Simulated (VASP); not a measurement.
# C in VASP: further runs

C is run at these levels: PBE+D3(BJ); tasks: single point.

All numbers are computed with VASP 6.6.1; they aren't measurements. Logs are shortened: lines on timing, memory, paths and dates and some standing lists are left out, and cuts for length are marked.

## Step 1: The cell of the first run

The cell holds a slab with vacuum, 2 atoms: a = 2.409 Å, b = 2.409 Å, c = 28.000 Å, α = 90.00°, β = 90.00°, γ = 120.00°.

## Step 2: Single point, PBE+D3(BJ)

Input file INCAR:

```
  PREC = Accurate
  ENCUT = 520
  EDIFF = 1E-6
  ISMEAR = 0
  SIGMA = 0.1
  LREAL = False
  LASPH = True
  NELM = 120
  ALGO = Normal
  ISIF = 2
  LWAVE = False
  LCHARG = False
  LDIPOL = True
  IDIPOL = 3
  DIPOL = 0.5 0.5 0.500
  GGA = PE
  IVDW = 12
  NBANDS = 11
  GGA_COMPAT = False
  NELMDL = -8
```

Input file KPOINTS:

```
Automatic mesh
0
Gamma
  21 21 1
```

Input file POSCAR:

```
C
1.0
    2.4090000000      0.0000000000      0.0000000000
   -1.2045000000      2.0862551977      0.0000000000
    0.0000000000      0.0000000000     28.0000000000
C
2
Direct
    0.3333333333      0.6666666667      0.5101964286
    0.6666666667      0.3333333333      0.4898035714
```

Potentials or basis: VASP PAW PBE potentials, release 64 (C).

Run with:

```bash
$ cat potpaw_PBE.64/C/POTCAR > POTCAR
$ mpirun -np 1 vasp_std > vasp.out
```

OUTCAR:

```text
PREC = Accurate
   ENCUT = 520
   EDIFF = 1E-6
   ISMEAR = 0
   LREAL = False
   LASPH = True
   NELM = 120
   ISIF = 2
   GGA = PE
   IVDW = 12
   NELMDL = -8
 IVDW          = 12

 ion  position               nearest neighbor table
   1  0.333  0.667  0.510-   2 1.50   2 1.50   2 1.50
   2  0.667  0.333  0.490-   1 1.50   1 1.50   1 1.50

  LATTYP: Found a hexagonal cell.
 ALAT       =     2.4090000000
 C/A-ratio  =    11.6230801162

  Lattice vectors:

 A1 = (   2.4090000000,   0.0000000000,   0.0000000000)
 A2 = (  -1.2045000000,   2.0862551977,   0.0000000000)
 A3 = (   0.0000000000,   0.0000000000,  28.0000000000)

Analysis of symmetry for initial positions (statically):
=====================================================================
 Subroutine PRICEL returns:
 Original cell was already a primitive cell.

 Routine SETGRP: Setting up the symmetry group for a
 hexagonal supercell.

 Subroutine GETGRP returns: Found 12 space group operations
 (whereof 12 operations were pure point group operations)
 out of a pool of 24 trial point group operations.

The static configuration has the point symmetry D_3d.

Analysis of symmetry for dynamics (positions and initial velocities):
=====================================================================
 Subroutine PRICEL returns:
 Original cell was already a primitive cell.

 Routine SETGRP: Setting up the symmetry group for a
 hexagonal supercell.

 Subroutine GETGRP returns: Found 12 space group operations
 (whereof 12 operations were pure point group operations)
 out of a pool of 24 trial point group operations.

The dynamic configuration has the point symmetry D_3d.

 Subroutine INISYM returns: Found 12 space group operations
 (whereof 12 operations are pure point group operations),
 and found     1 'primitive' translations

----------------------------------------------------------------------------------------

                                     Primitive cell

  volume of cell :     140.7221

  direct lattice vectors                    reciprocal lattice vectors
     2.409000000  0.000000000  0.000000000     0.415110004  0.239663873  0.000000000
    -1.204500000  2.086255198  0.000000000     0.000000000  0.479327745  0.000000000
     0.000000000  0.000000000 28.000000000     0.000000000  0.000000000  0.035714286

  length of vectors
     2.409000000  2.409000000 28.000000000     0.479327745  0.479327745  0.035714286

  position of ions in fractional coordinates (direct lattice)
     0.333333333  0.666666667  0.510196429
     0.666666667  0.333333333  0.489803571

  ion indices of the primitive-cell ions
   primitive index   ion index
                 1           1
                 2           2

----------------------------------------------------------------------------------------

 KPOINTS: Automatic mesh

Automatic generation of k-mesh.
 Grid dimensions read from file:
 generate k-points for:   21   21    1

 Generating k-lattice:

  Cartesian coordinates                     Fractional coordinates (reciprocal lattice)
     0.019767143  0.011412565  0.000000000     0.047619048  0.000000000  0.000000000
     0.000000000  0.022825131  0.000000000     0.000000000  0.047619048  0.000000000
     0.000000000  0.000000000  0.035714286     0.000000000  0.000000000  1.000000000

  Length of vectors
     0.022825131  0.022825131  0.035714286

  Shift w.r.t. Gamma in fractional coordinates (k-lattice)
     0.000000000  0.000000000  0.000000000

 Subroutine IBZKPT returns following result:
 ===========================================

 Found     48 irreducible k-points:

 Following reciprocal coordinates:
            Coordinates               Weight
  0.000000  0.000000  0.000000      1.000000
  0.047619  0.000000  0.000000      6.000000
  0.095238  0.000000  0.000000      6.000000
  0.142857  0.000000  0.000000      6.000000
  0.190476  0.000000  0.000000      6.000000
  0.238095 -0.000000  0.000000      6.000000
[... 16 lines left out ...]
  0.142857  0.095238  0.000000     12.000000
  0.190476  0.095238  0.000000     12.000000
 [... further k-points ...]
   k-points           NKPTS =     48   k-points in BZ     NKDIM =     48   number of bands    NBANDS=     11
   number of dos      NEDOS =    301   number of ions     NIONS =      2
   total plane-waves  NPLWV =  68040
   dimension x,y,z NGX =    18 NGY =   18 NGZ =  210
   dimension x,y,z NGXF=    36 NGYF=   36 NGZF=  420
   ions per type =               2
   NGX,Y,Z   is equivalent  to a cutoff of  12.42, 12.42, 12.47 a.u.
   NGXF,Y,Z  is equivalent  to a cutoff of  24.84, 24.84, 24.94 a.u.
 SYSTEM =  unknown system
   PREC   = accura    normal or accurate (medium, high low for compatibility)
   ISTART =      0    job   : 0-new  1-cont  2-samecut
   ICHARG =      2    charge: 1-file 2-atom 10-const
   ISPIN  =      1    spin polarized calculation?
   LNONCOLLINEAR =      F non collinear calculations
   LSORBIT =      F    spin-orbit coupling
   LASPH  =      T    aspherical Exc in radial PAW
   ENCUT  =  520.0 eV  38.22 Ry    6.18 a.u.   4.48  4.48 52.06*2*pi/ulx,y,z
   NELM   =    120;   NELMIN=  2; NELMDL= -8     # of ELM steps
   EDIFF  = 0.1E-05   stopping-criterion for ELM
   LREAL  =      F    real-space projection
   EDIFFG = 0.1E-04   stopping-criterion for IOM
   NSW    =      0    number of steps for IOM
   IBRION =     -1    ionic relax: 0-MD 1-quasi-New 2-CG
   NFREE  =      0    steps in history (QN), initial steepest desc. (CG)
   ISIF   =      2    stress and relaxation
   ISYM   =      2    0-nonsym 1-usesym 2-fastsym
   POTIM  = 0.5000    time-step for ionic-motion
   TEBEG  =    0.0;   TEEND  =   0.0 temperature during run
   PSTRESS=    0.0 pullay stress
   NELECT =       8.0000    total number of electrons
   NUPDOWN=      -1.0000    fix difference up-down
   EMIN   =  10.00;   EMAX   =-10.00  energy-range for DOS
   EFERMI =   0.00;   METHOD = LEGACY
   ISMEAR =     0;   SIGMA  =   0.10  broadening in eV -4-tet -1-fermi 0-gaus
   EFERMI_NEDOS =   21; number of points for ismear=-14 and -15
   IALGO  =     38    algorithm
   IMIX   =      4    mixing-type and parameters
     AMIX     =   0.40;   BMIX     =  1.00
     AMIX_MAG =   1.60;   BMIX_MAG =  1.00
  volume/ion in A,a.u.               =      70.36       474.82
  Fermi-wavevector in a.u.,A,eV,Ry     =   0.629483  1.189551  5.391295  0.396249
  Thomas-Fermi vector in A             =   1.691788
   LORBIT       =      0    0 simple, 1 ext, 2 COOP (PROOUT), +10 PAW based schemes
   GGA     = PE    functional components
   LHFCALC =     F    Hartree Fock is set to
   AEXX    =    0.0000 exact exchange contribution
   IVDW    =    12    specifies the selected vdW correction
   LEPSILON=     F    determine dielectric tensor
   LRPA    =     F    only Hartree local field effects (RPA)
 non-spin polarized calculation
 Gauss-broadening in eV      SIGMA  =   0.10
  energy-cutoff  :      520.00
  volume of cell :      140.72
 maximum number of plane-waves:      3879
 NGX is ok and might be reduce to    18

 number of electron       8.0000001 magnetization

 dipolmoment           0.000000      0.000000     -0.000000 electrons x Angstroem

 Free energy of the ion-electron system (eV)
  ---------------------------------------------------
  ext. energy  EPLUGINS =         0.00000000
  ---------------------------------------------------
  free energy    TOTEN  =       -15.57950586 eV

  energy without entropy =      -15.57892013  energy(sigma->0) =      -15.57921300

 E-fermi :  -3.3940     XC(G=0):  -1.6643

 val. band max:       -3.4874359532   @ k =   0.0476   0.0000   0.0000
 cond. band min:      -3.3576673425   @ k =   0.0000   0.0000   0.0000
 fundamental gap:      0.1297686107
 Fermi energy:        -3.3940318532

 k-point     1 :       0.0000    0.0000    0.0000
  band No.  band energies     occupation
      1     -22.1169      2.00000
      2     -10.6854      2.00000
      3      -3.3577      0.60706
      4      -3.3577      0.60705
      5      -2.1395      0.00000
      6       0.8857      0.00000
      7       1.0956      0.00000
      8       1.4791      0.00000
      9       1.5343      0.00000
     10       2.3632      0.00000
     11       2.5579      0.00000

 k-point     2 :       0.0476    0.0000    0.0000
  band No.  band energies     occupation
      1     -22.0580      2.00000
      2     -10.6235      2.00000
      3      -3.6305      1.99918
      4      -3.4874      1.81348
      5      -2.0889      0.00000
      6       0.9636      0.00000
      7       1.1731      0.00000
      8       1.5530      0.00000
      9       1.6124      0.00000
     10       2.4343      0.00000
     11       2.6358      0.00000

 k-point     3 :       0.0952    0.0000    0.0000
  band No.  band energies     occupation
      1     -21.8818      2.00000
      2     -10.4389      2.00000
      3      -4.3828      2.00000
      4      -3.8388      2.00000
      5      -1.9420      0.00000
      6       1.1965      0.00000
      7       1.4053      0.00000
      8       1.7737      0.00000
      9       1.8466      0.00000
     10       2.6458      0.00000
     11       2.8694      0.00000

 k-point     4 :       0.1429    0.0000    0.0000
  band No.  band energies     occupation
      1     -21.5885      2.00000
      2     -10.1355      2.00000
      3      -5.4705      2.00000
      4      -4.3276      2.00000
      5      -1.7154      0.00000
      6       1.5833      0.00000
      7       1.7909      0.00000
      8       2.1366      0.00000
      9       2.2364      0.00000
     10       2.9910      0.00000
     11       3.2577      0.00000

 k-point     5 :       0.1905    0.0000    0.0000
  band No.  band energies     occupation
      1     -21.1793      2.00000
      2      -9.7248      2.00000
      3      -6.7496      2.00000
      4      -4.8707      2.00000
      5      -1.4439      0.00000
      6       2.1229      0.00000
      7       2.3247      0.00000
      8       2.6300      0.00000
      9       2.7814      0.00000
     10       3.4540      0.00000
     11       3.8000      0.00000
[... 211 lines left out ...]
 k-point    21 :       0.4762    0.0476    0.0000
  band No.  band energies     occupation
      1     -16.3563      2.00000
      2     -15.0371      2.00000
      3      -7.2045      2.00000
      4      -5.3786      2.00000
      5      -2.8628      0.00000
      6       5.6747      0.00000
      7       6.4582      0.00000
      8       8.4058      0.00000
      9       9.3526      0.00000
     10       9.4447      0.00000
     11       9.7920      0.00000

 k-point    22 :       0.0952    0.0952    0.0000
  band No.  band energies     occupation
      1     -21.4129      2.00000
      2      -9.9561      2.00000
      3      -5.8597      2.00000
      4      -4.8292      2.00000
      5      -1.5905      0.00000
      6       1.8152      0.00000
      7       2.0211      0.00000
      8       2.3515      0.00000
      9       2.4702      0.00000
     10       3.1955      0.00000
     11       3.4906      0.00000

 k-point    23 :       0.1429    0.0952    0.0000
  band No.  band energies     occupation
      1     -21.0044      2.00000
      2      -9.5525      2.00000
      3      -6.9302      2.00000
      4      -5.5089      2.00000
      5      -1.3412      0.00000
      6       2.3543      0.00000
      7       2.5508      0.00000
      8       2.8400      0.00000
      9       3.0150      0.00000
     10       3.6561      0.00000
     11       4.0326      0.00000

 k-point    24 :       0.1905    0.0952    0.0000
  band No.  band energies     occupation
      1     -20.4815      2.00000
      2      -9.1384      2.00000
      3      -8.0689      2.00000
      4      -6.1402      2.00000
      5      -1.1209      0.00000
      6       3.0437      0.00000
      7       3.1926      0.00000
      8       3.4472      0.00000
      9       3.7145      0.00000
     10       4.2218      0.00000
     11       4.7272      0.00000

 [... further k-points ...]

------------------------ aborting loop because EDIFF is reached ----------------------------------------

 vacuum level on the upper side and lower side of the slab       (xc-potential included)        -0.009        -0.009

 Edisp (eV)   -0.17615

 E8    (eV) :    -0.0550

  FORCE on cell =-STRESS in cart. coord.  units (eV):
  Direction    XX          YY          ZZ          XY          YZ          ZX
  --------------------------------------------------------------------------------------
  -------------------------------------------------------------------------------------
  Total       3.39824     3.39824    -5.65025     0.00000     0.00000     0.00000
  in kB      38.69031    38.69031   -64.33039     0.00000     0.00000     0.00000
  external pressure =        4.35 kB  Pullay stress =        0.00 kB

 VOLUME and BASIS-vectors are now :
 -----------------------------------------------------------------------------
  energy-cutoff  :      520.00
  volume of cell :      140.72
      direct lattice vectors                 reciprocal lattice vectors
     2.409000000  0.000000000  0.000000000     0.415110004  0.239663873  0.000000000
    -1.204500000  2.086255198  0.000000000     0.000000000  0.479327745  0.000000000
     0.000000000  0.000000000 28.000000000     0.000000000  0.000000000  0.035714286

 POSITION                                       TOTAL-FORCE (eV/Angst)
 -----------------------------------------------------------------------------------
     -0.00000      1.39084     14.28550        -0.000000      0.000000     -9.875327
      1.20450      0.69542     13.71450         0.000000      0.000000      9.875327
 -----------------------------------------------------------------------------------
    total drift:                                0.000000      0.000000      0.000000

  FREE ENERGIE OF THE ION-ELECTRON SYSTEM (eV)
  ---------------------------------------------------
  free  energy   TOTEN  =       -15.7556533247 eV

  energy  without entropy=      -15.7550675858  energy(sigma->0) =      -15.75536046

 vacuum level on the upper side and lower side of the slab         1.095         1.095
```

Wall time 4.2 min (1 thread of Intel Xeon 8481C, shared host); peak memory 0.27 GiB.

What came out:

* Free energy: -15.7557 eV
* Largest force: 9.875 eV/Å
* Band gap on the k mesh: zero (bands 4 and 5 overlap by 0.20 eV)
* Dispersion energy per atom: -0.088 eV

Forces on the atoms (eV/Å):
```
C    0.000  0.000 -9.875
C    0.000  0.000  9.875
```

## Step 3: Single point, PBE+D3(BJ)

This run uses another cell than the first one.

Input file INCAR:

```
  ALGO = Normal
  DIPOL = 0.5 0.5 0.500
  EDIFF = 1E-6
  ENCUT = 520
  GGA = PE
  GGA_COMPAT = F
  IDIPOL = 3
  ISIF = 2
  ISMEAR = 0
  IVDW = 12
  LASPH = T
  LCHARG = F
  LDIPOL = T
  LREAL = F
  LWAVE = F
  NBANDS = 11
  NELM = 120
  NELMDL = -8
  PREC = Accurate
  SIGMA = 0.1
```

Input file KPOINTS:

```
k-points
0
Gamma
  21 21 1
```

Input file POSCAR:

```
C
1.0
    2.4730000000      0.0000000000      0.0000000000
   -1.2365000000      2.1416808236      0.0000000000
    0.0000000000      0.0000000000     28.0000000000
C
2
Direct
    0.3333333333      0.6666666667      0.5178571429
    0.6666666667      0.3333333333      0.4821428571
```

Potentials or basis: VASP PAW PBE potentials, release 64 (C).

Run with:

```bash
$ cat potpaw_PBE.64/C/POTCAR > POTCAR
$ mpirun -np 1 vasp_std > vasp.out
```

Run time: 2.3 min. Hardware: 1 thread of Intel Xeon (Emerald Rapids), shared host; peak memory 0.27 GiB.

Results (log left out):

| Item | Value |
| --- | --- |
| Free energy | -11.6651 eV |
| Largest force | 7.639 eV/Å |
| Band gap on the k mesh | zero (bands 4 and 5 overlap by 3.00 eV) |
| Dispersion energy per atom | -0.090 eV |

Forces in eV/Å, atoms in the order of the input:
```
C    0.000  0.000 -7.639
C    0.000  0.000  7.639
```

Levels at points of the mesh, in eV from the Fermi level:
| k point | band 2 | band 3 | band 4 | band 5 | band 6 | band 7 |
| --- | --- | --- | --- | --- | --- | --- |
| (0.00, 0.00, 0.00) | -6.95 | -0.65 | 2.40 | 2.40 | 5.74 | 6.02 |

## Step 4: Single point, PBE+D3(BJ)

This run uses another cell than the first one.

Input file INCAR:

```
SYSTEM = C
PREC = Accurate ; ENCUT = 520
EDIFF = 1E-6 ; ISMEAR = 0
SIGMA = 0.1 ; LREAL = .False.
LASPH = .True. ; NELM = 120
ALGO = Normal ; ISIF = 2
LWAVE = .False. ; LCHARG = .True.
LDIPOL = .True. ; IDIPOL = 3
DIPOL = 0.5 0.5 0.500 ; GGA = PE
IVDW = 12 ; LELF = .True.
LVHAR = .True. ; LVACPOTAV = .True.
NBANDS = 11 ; GGA_COMPAT = .False.
NELMDL = -8
```

Input file KPOINTS:

```
Automatic mesh
0
Gamma
  21 21 1
  0 0 0
```

Input file POSCAR:

```
C
1.0
    2.2830000000      0.0000000000      0.0000000000
   -1.1415000000      1.9771359968      0.0000000000
    0.0000000000      0.0000000000     28.0000000000
C
2
Direct
    0.3333333333      0.6666666667      0.5153035714
    0.6666666667      0.3333333333      0.4846964286
```

Run with:

```bash
$ cat potpaw_PBE.64/C/POTCAR > POTCAR
$ mpirun -np 1 vasp_std > vasp.out
```

It took 2.5 min on 1 thread of Intel Xeon 8481C, shared host; peak memory 0.26 GiB.

Results (log left out):

```yaml
Free_energy: -12.4678 eV
Largest_force: 7.498 eV/Å
Band_gap_on_the_k_mesh: zero (bands 4 and 5 overlap by 2.99 eV)
Dispersion_energy_per_atom: -0.080 eV
```

Forces on the atoms (eV/Å):
```
C    0.000  0.000 -7.498
C    0.000  0.000  7.498
```

Levels at points of the mesh, in eV from the Fermi level:
| k point | band 1 | band 2 | band 3 | band 4 | band 5 | band 6 | band 7 | band 8 |
| --- | --- | --- | --- | --- | --- | --- | --- | --- |
| (0.00, 0.00, 0.00) | -19.47 | -8.23 | -1.07 | 2.53 | 2.53 | 5.29 | 5.65 | 5.98 |

## Step 5: Single point, PBE+D3(BJ)

This run uses another cell than the first one.

Input file INCAR:

```
PREC = Accurate
ENCUT = 520
EDIFF = 1E-6
ISMEAR = 0
SIGMA = 0.1
LREAL = False
LASPH = True
NELM = 120
ALGO = Normal
ISIF = 2
LWAVE = False
LCHARG = True
LDIPOL = True
IDIPOL = 3
DIPOL = 0.5 0.5 0.500
GGA = PE
IVDW = 12
LELF = True
LVHAR = True
LVACPOTAV = True
NBANDS = 11
GGA_COMPAT = False
NELMDL = -8
```

Input file KPOINTS:

```
Automatic mesh
0
Gamma
  21 21 1
```

Input file POSCAR:

```
C
1.0
    2.2830000000      0.0000000000      0.0000000000
   -1.1415000000      1.9771359968      0.0000000000
    0.0000000000      0.0000000000     28.0000000000
C
2
Direct
    0.3333333333      0.6666666667      0.5178571429
    0.6666666667      0.3333333333      0.4821428571
```

Run with:

```bash
$ cat potpaw_PBE.64/C/POTCAR > POTCAR
$ mpirun -np 1 vasp_std > vasp.out
```

Run time: 1.7 min. Hardware: 1 thread of Intel Xeon (Emerald Rapids), shared host; peak memory 0.26 GiB.

Results (log left out):

```yaml
Free_energy: -11.5124 eV
Largest_force: 5.514 eV/Å
Band_gap_on_the_k_mesh: zero (bands 4 and 5 overlap by 4.24 eV)
Dispersion_energy_per_atom: -0.081 eV
```

Forces on the atoms (eV/Å):
```
C    0.000  0.000 -5.514
C    0.000  0.000  5.514
```

Levels at points of the mesh, in eV from the Fermi level:
| k point | band 2 | band 3 | band 4 | band 5 | band 6 | band 7 |
| --- | --- | --- | --- | --- | --- | --- |
| (0.00, 0.00, 0.00) | -8.30 | -1.70 | 3.47 | 3.47 | 5.89 | 6.25 |

(Part 1 of 2 ends here.)

The gap in the log of VASP goes by the Fermi energy; the results here count the filled bands.